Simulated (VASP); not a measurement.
# PtSeO in VASP: single point with PBE0

Aim: the single point of PtSeO with PBE0.

All numbers are computed with VASP 6.6.1; they aren't measurements. Logs are shortened: lines on timing, memory, paths and dates and some standing lists are left out, and cuts for length are marked.

**1. The cell of the first run**

The cell holds a slab with vacuum, 3 atoms: a = 3.438 Å, b = 3.438 Å, c = 29.296 Å, α = 90.00°, β = 90.00°, γ = 120.00°.

**2. Single point, PBE0**

File POSCAR:

```
PtSeO
1.0
    3.4379100751      0.0000000000      0.0000000000
   -1.7189550376      2.9773174610      0.0000000000
    0.0000000000      0.0000000000     29.2963762120
Pt O Se
1 1 1
Direct
    0.0000000000      0.0000000000      0.3114578267
    0.3333333333      0.6666666667      0.3434677413
    0.6666666667      0.3333333333      0.2666901228
```

File INCAR.step1:

```
SYSTEM = PtSeO
ALGO = Normal
DIPOL = 0.5 0.5 0.307
EDIFF = 1E-5
ENCUT = 520
GGA = PE
IDIPOL = 3
ISIF = 2
ISMEAR = 0
LASPH = .True.
LCHARG = .False.
LDIPOL = .True.
LREAL = .False.
LWAVE = .True.
NBANDS = 18
NELM = 80
PREC = Accurate
SIGMA = 0.01
```

File INCAR.step2:

```
SYSTEM = PtSeO
AEXX = 0.25
ALGO = Normal
DIPOL = 0.5 0.5 0.307
EDIFF = 1E-6
ENCUT = 520
GGA = PE
IDIPOL = 3
ISIF = 2
ISMEAR = 0
ISTART = 1
LASPH = .True.
LCHARG = .False.
LDIPOL = .True.
LHFCALC = .True.
LREAL = .False.
LWAVE = .False.
NBANDS = 18
NELM = 80
PREC = Accurate
PRECFOCK = Normal
SIGMA = 0.01
```

File KPOINTS:

```
k-points
0
Gamma
  6 6 1
  0 0 0
```

Potentials or basis: VASP PAW PBE potentials, release 64 (Pt, O, Se).

Command:

```
$ cat potpaw_PBE.64/Pt/POTCAR potpaw_PBE.64/O/POTCAR potpaw_PBE.64/Se/POTCAR > POTCAR
$ cp INCAR.step1 INCAR
$ mpirun -np 1 vasp_std > vasp.out
$ cp INCAR.step2 INCAR
$ mpirun -np 1 vasp_std > vasp.out
```

OUTCAR:

```text
SYSTEM = PtSeO
   AEXX = 0.25
   EDIFF = 1E-6
   ENCUT = 520
   GGA = PE
   ISIF = 2
   ISMEAR = 0
   ISTART = 1
   LASPH = .True.
   LHFCALC = .True.
   LREAL = .False.
   NELM = 80
   PREC = Accurate
   PRECFOCK = Normal

 ion  position               nearest neighbor table
   1  0.000  0.000  0.311-   2 2.20   2 2.20   2 2.20   3 2.38   3 2.38   3 2.38
   2  0.333  0.667  0.343-   1 2.20   1 2.20   1 2.20
   3  0.667  0.333  0.267-   1 2.38   1 2.38   1 2.38

  LATTYP: Found a hexagonal cell.
 ALAT       =     3.4379100751
 C/A-ratio  =     8.5215655942

  Lattice vectors:

 A1 = (   3.4379100751,   0.0000000000,   0.0000000000)
 A2 = (  -1.7189550376,   2.9773174610,   0.0000000000)
 A3 = (   0.0000000000,   0.0000000000,  29.2963762120)

Analysis of symmetry for initial positions (statically):
=====================================================================
 Subroutine PRICEL returns:
 Original cell was already a primitive cell.

 Routine SETGRP: Setting up the symmetry group for a
 hexagonal supercell.

 Subroutine GETGRP returns: Found  6 space group operations
 (whereof  6 operations were pure point group operations)
 out of a pool of 24 trial point group operations.

The static configuration has the point symmetry C_3v.

Analysis of symmetry for dynamics (positions and initial velocities):
=====================================================================
 Subroutine PRICEL returns:
 Original cell was already a primitive cell.

 Routine SETGRP: Setting up the symmetry group for a
 hexagonal supercell.

 Subroutine GETGRP returns: Found  6 space group operations
 (whereof  6 operations were pure point group operations)
 out of a pool of 24 trial point group operations.

The dynamic configuration has the point symmetry C_3v.

 Subroutine INISYM returns: Found  6 space group operations
 (whereof  6 operations are pure point group operations),
 and found     1 'primitive' translations

----------------------------------------------------------------------------------------

                                     Primitive cell

  volume of cell :     299.8704

  direct lattice vectors                    reciprocal lattice vectors
     3.437910075  0.000000000  0.000000000     0.290874391  0.167936408  0.000000000
    -1.718955038  2.977317461  0.000000000     0.000000000  0.335872816  0.000000000
     0.000000000  0.000000000 29.296376212     0.000000000  0.000000000  0.034133914

  length of vectors
     3.437910075  3.437910075 29.296376212     0.335872816  0.335872816  0.034133914

  position of ions in fractional coordinates (direct lattice)
     0.000000000  0.000000000  0.311457827
     0.333333333  0.666666667  0.343467741
     0.666666667  0.333333333  0.266690123

  ion indices of the primitive-cell ions
   primitive index   ion index
                 1           1
                 2           2
                 3           3

----------------------------------------------------------------------------------------

 KPOINTS: k-points

Automatic generation of k-mesh.
 Grid dimensions read from file:
 generate k-points for:    6    6    1

 Generating k-lattice:

  Cartesian coordinates                     Fractional coordinates (reciprocal lattice)
     0.048479065  0.027989401  0.000000000     0.166666667  0.000000000  0.000000000
     0.000000000  0.055978803  0.000000000     0.000000000  0.166666667  0.000000000
     0.000000000  0.000000000  0.034133914     0.000000000  0.000000000  1.000000000

  Length of vectors
     0.055978803  0.055978803  0.034133914

  Shift w.r.t. Gamma in fractional coordinates (k-lattice)
     0.000000000  0.000000000  0.000000000

 Subroutine IBZKPT returns following result:
 ===========================================

 Found      7 irreducible k-points:

 Following reciprocal coordinates:
            Coordinates               Weight
  0.000000  0.000000  0.000000      1.000000
  0.166667  0.000000  0.000000      6.000000
  0.333333  0.000000  0.000000      6.000000
  0.500000  0.000000  0.000000      3.000000
  0.166667  0.166667  0.000000      6.000000
  0.333333  0.166667  0.000000     12.000000
  0.333333  0.333333  0.000000      2.000000
   k-points           NKPTS =      7   k-points in BZ     NKDIM =     36   number of bands    NBANDS=     18
   number of dos      NEDOS =    301   number of ions     NIONS =      3
   total plane-waves  NPLWV = 175616
   dimension x,y,z NGX =    28 NGY =   28 NGZ =  224
   dimension x,y,z NGXF=    56 NGYF=   56 NGZF=  448
   ions per type =               1   1   1
   NGX,Y,Z   is equivalent  to a cutoff of  13.54, 13.54, 12.71 a.u.
   NGXF,Y,Z  is equivalent  to a cutoff of  27.08, 27.08, 25.42 a.u.
 SYSTEM =  PtSeO
   PREC   = accura    normal or accurate (medium, high low for compatibility)
   ISTART =      1    job   : 0-new  1-cont  2-samecut
   ICHARG =      0    charge: 1-file 2-atom 10-const
   ISPIN  =      1    spin polarized calculation?
   LNONCOLLINEAR =      F non collinear calculations
   LSORBIT =      F    spin-orbit coupling
   LASPH  =      T    aspherical Exc in radial PAW
   ENCUT  =  520.0 eV  38.22 Ry    6.18 a.u.   6.39  6.39 54.47*2*pi/ulx,y,z
   NELM   =     80;   NELMIN=  2; NELMDL=  0     # of ELM steps
   EDIFF  = 0.1E-05   stopping-criterion for ELM
   LREAL  =      F    real-space projection
   EDIFFG = 0.1E-04   stopping-criterion for IOM
   NSW    =      0    number of steps for IOM
   IBRION =     -1    ionic relax: 0-MD 1-quasi-New 2-CG
   NFREE  =      0    steps in history (QN), initial steepest desc. (CG)
   ISIF   =      2    stress and relaxation
   ISYM   =      3    0-nonsym 1-usesym 2-fastsym
   POTIM  = 0.5000    time-step for ionic-motion
   TEBEG  =    0.0;   TEEND  =   0.0 temperature during run
   PSTRESS=    0.0 pullay stress
   NELECT =      22.0000    total number of electrons
   NUPDOWN=      -1.0000    fix difference up-down
   EMIN   =  10.00;   EMAX   =-10.00  energy-range for DOS
   EFERMI =   0.00;   METHOD = LEGACY
   ISMEAR =     0;   SIGMA  =   0.01  broadening in eV -4-tet -1-fermi 0-gaus
   EFERMI_NEDOS =   21; number of points for ismear=-14 and -15
   IALGO  =     38    algorithm
   IMIX   =      1    mixing-type and parameters
     AMIX     =   0.40;   BMIX     =  1.00
     AMIX_MAG =   1.60;   BMIX_MAG =  1.00
  volume/ion in A,a.u.               =      99.96       674.54
  Fermi-wavevector in a.u.,A,eV,Ry     =   0.685338  1.295100  6.390487  0.469688
  Thomas-Fermi vector in A             =   1.765250
   LORBIT       =      0    0 simple, 1 ext, 2 COOP (PROOUT), +10 PAW based schemes
   GGA     = PE    functional components
   LHFCALC =     T    Hartree Fock is set to
   PRECFOCK=normal    Normal, Fast or Accurate (Low or Medium for compatibility)
   ENCUT4O =  -1.0   cutoff for four orbital integrals eV
   NKREDX  =     1    reduce k-point grid by
   NKREDY  =     1    reduce k-point grid by
   NKREDZ  =     1    reduce k-point grid by
   AEXX    =    0.2500 exact exchange contribution
   HFSCREEN=    0.0000 screening length (either q_TF or 0.3 A-1)
   HFSCREENC=   0.0000 screening length for correlation (either q_TF or 0.3 A-1)
   ENCUTFOCK=  -1.0 apply spherical cutoff to Coloumb kernel
   IVDW    =     0    specifies the selected vdW correction
   LEPSILON=     F    determine dielectric tensor
   LRPA    =     F    only Hartree local field effects (RPA)
 non-spin polarized calculation
 Gauss-broadening in eV      SIGMA  =   0.01
  energy-cutoff  :      520.00
  volume of cell :      299.87
 maximum number of plane-waves:      8131
 NGX is ok and might be reduce to    28
  NGX = 20; NGY = 20; NGZ =180

 number of electron      21.9999998 magnetization

 dipolmoment           0.000000      0.000000      0.156677 electrons x Angstroem

 Free energy of the ion-electron system (eV)
  ---------------------------------------------------
  ext. energy  EPLUGINS =         0.00000000
  ---------------------------------------------------
  free energy    TOTEN  =       -20.59643358 eV

  energy without entropy =      -20.59643358  energy(sigma->0) =      -20.59643358

 E-fermi :  -5.7073     XC(G=0):  -1.6990

 val. band max:       -5.7775096654   @ k =   0.1667   0.1667   0.0000
 cond. band min:      -3.1894859293   @ k =   0.3333   0.3333   0.0000
 fundamental gap:      2.5880237361
 Fermi energy:        -5.7072940165

 k-point     1 :       0.0000    0.0000    0.0000
  band No.  band energies     occupation
      1     -24.6398      2.00000
      2     -20.9743      2.00000
      3     -11.9711      2.00000
      4     -11.9711      2.00000
      5     -11.9078      2.00000
      6      -9.1816      2.00000
      7      -9.1816      2.00000
      8      -7.5782      2.00000
      9      -6.3148      2.00000
     10      -6.2938      2.00000
     11      -6.2938      2.00000
     12      -0.5878      0.00000
     13      -0.5878      0.00000
     14      -0.1042      0.00000
     15       0.5479      0.00000
     16       1.2264      0.00000
     17       1.9896      0.00000
     18       2.8971      0.00000

 k-point     2 :       0.1667    0.0000    0.0000
  band No.  band energies     occupation
      1     -24.4973      2.00000
      2     -20.8533      2.00000
      3     -12.1860      2.00000
      4     -11.6966      2.00000
      5     -11.3166      2.00000
      6      -9.7486      2.00000
      7      -9.4805      2.00000
      8      -7.9181      2.00000
      9      -6.7339      2.00000
     10      -6.2278      2.00000
     11      -5.8115      2.00000
     12      -2.0229      0.00000
     13      -0.9166      0.00000
     14       0.4659      0.00000
     15       1.0833      0.00000
     16       1.8407      0.00000
     17       2.6299      0.00000
     18       3.3837      0.00000

 k-point     3 :       0.3333    0.0000    0.0000
  band No.  band energies     occupation
      1     -24.2552      2.00000
      2     -20.4428      2.00000
      3     -12.3213      2.00000
      4     -11.3514      2.00000
      5     -11.2610      2.00000
      6      -9.9390      2.00000
      7      -9.5063      2.00000
      8      -8.2113      2.00000
      9      -7.2920      2.00000
     10      -6.8400      2.00000
     11      -6.1786      2.00000
     12      -2.5430      0.00000
     13      -1.0915      0.00000
     14       1.8161      0.00000
     15       2.4449      0.00000
     16       2.8811      0.00000
     17       3.3246      0.00000
     18       3.8173      0.00000

 k-point     4 :       0.5000    0.0000    0.0000
  band No.  band energies     occupation
      1     -24.1607      2.00000
      2     -20.1113      2.00000
      3     -13.0832      2.00000
      4     -11.2129      2.00000
      5     -10.8749      2.00000
      6      -9.2893      2.00000
      7      -8.7719      2.00000
      8      -8.6108      2.00000
      9      -7.9072      2.00000
     10      -7.8301      2.00000
     11      -6.8452      2.00000
     12      -1.7320      0.00000
     13      -1.0176      0.00000
     14       1.5362      0.00000
     15       2.9891      0.00000
     16       4.2949      0.00000
     17       4.4781      0.00000
     18       4.8930      0.00000

 k-point     5 :       0.1667    0.1667    0.0000
  band No.  band energies     occupation
      1     -24.3095      2.00000
      2     -20.5745      2.00000
      3     -12.0508      2.00000
      4     -11.4306      2.00000
      5     -11.0475      2.00000
      6     -10.4605      2.00000
      7      -9.5942      2.00000
      8      -8.2896      2.00000
      9      -6.9955      2.00000
     10      -6.5701      2.00000
     11      -5.7775      2.00000
     12      -2.2575      0.00000
     13      -1.9555      0.00000
     14       1.4410      0.00000
     15       2.0558      0.00000
     16       2.8739      0.00000
     17       3.5920      0.00000
     18       4.0715      0.00000

 k-point     6 :       0.3333    0.1667    0.0000
  band No.  band energies     occupation
      1     -24.1606      2.00000
      2     -20.1281      2.00000
      3     -12.6021      2.00000
      4     -11.3250      2.00000
      5     -10.8501      2.00000
      6     -10.1388      2.00000
      7      -9.2201      2.00000
      8      -8.5160      2.00000
      9      -7.8929      2.00000
     10      -7.3676      2.00000
     11      -6.2048      2.00000
     12      -2.5071      0.00000
     13      -1.3487      0.00000
     14       2.4560      0.00000
     15       3.4451      0.00000
     16       3.9511      0.00000
     17       4.6459      0.00000
     18       5.0858      0.00000

 k-point     7 :       0.3333    0.3333    0.0000
  band No.  band energies     occupation
      1     -24.1205      2.00000
      2     -19.9425      2.00000
      3     -12.2995      2.00000
      4     -11.6799      2.00000
      5     -10.8357      2.00000
      6      -9.9179      2.00000
      7      -9.3833      2.00000
      8      -9.3737      2.00000
      9      -7.4682      2.00000
     10      -7.2691      2.00000
     11      -6.3782      2.00000
     12      -3.1895      0.00000
     13      -0.9164      0.00000
     14       3.0099      0.00000
     15       4.2130      0.00000
     16       5.4140      0.00000
     17       5.6584      0.00000
     18       5.9829      0.00000

------------------------ aborting loop because EDIFF is reached ----------------------------------------

 vacuum level on the upper side and lower side of the slab       (xc-potential included)         1.352        -1.427

  FORCE on cell =-STRESS in cart. coord.  units (eV):
  Direction    XX          YY          ZZ          XY          YZ          ZX
  --------------------------------------------------------------------------------------
  -------------------------------------------------------------------------------------
  Total       -1.0901629     -1.0901629     -0.6277221      0.0000000      0.0000000      0.0000000
  in kB       -5.8246308     -5.8246308     -3.3538562      0.0000000      0.0000000      0.0000000
  external PRESSURE =      -5.0010393 kB  Pullay stress =       0.0000000 kB

 VOLUME and BASIS-vectors are now :
 -----------------------------------------------------------------------------
  energy-cutoff  :      520.00
  volume of cell :      299.87
      direct lattice vectors                 reciprocal lattice vectors
     3.437910075  0.000000000  0.000000000     0.290874391  0.167936408  0.000000000
    -1.718955038  2.977317461  0.000000000     0.000000000  0.335872816  0.000000000
     0.000000000  0.000000000 29.296376212     0.000000000  0.000000000  0.034133914

 POSITION                                       TOTAL-FORCE (eV/Angst)
 -----------------------------------------------------------------------------------
      0.00000      0.00000      9.12459         0.000000      0.000000      0.254123
     -0.00000      1.98488     10.06236        -0.000000     -0.000000     -0.400241
      1.71896      0.99244      7.81305         0.000000      0.000000      0.146118
 -----------------------------------------------------------------------------------
    total drift:                                0.000000     -0.000000      0.004646

  FREE ENERGIE OF THE ION-ELECTRON SYSTEM (eV)
  ---------------------------------------------------
  free  energy   TOTEN  =       -20.5964335792 eV

  energy  without entropy=      -20.5964335792  energy(sigma->0) =      -20.59643358

 vacuum level on the upper side and lower side of the slab         3.221         0.388
```

Run time: 19 min. Hardware: 1 thread of Intel Xeon Platinum 8375C at 2.90GHz (Ice Lake), shared host; peak memory 0.52 GiB.

What came out:

| Property | Result |
| --- | --- |
| Free energy | -20.5964 eV |
| Largest force | 0.400 eV/Å |
| Band gap on the k mesh | 2.59 eV (least direct gap 3.19 eV) |

Forces on the atoms (eV/Å):
```
Pt   0.000  0.000  0.254
O    0.000  0.000 -0.400
Se   0.000  0.000  0.146
```

Caveat: the PAW data sets were made with another functional, which shifts forces and pressure a little; spin-orbit coupling is left out, which moves the levels of the heavy elements.
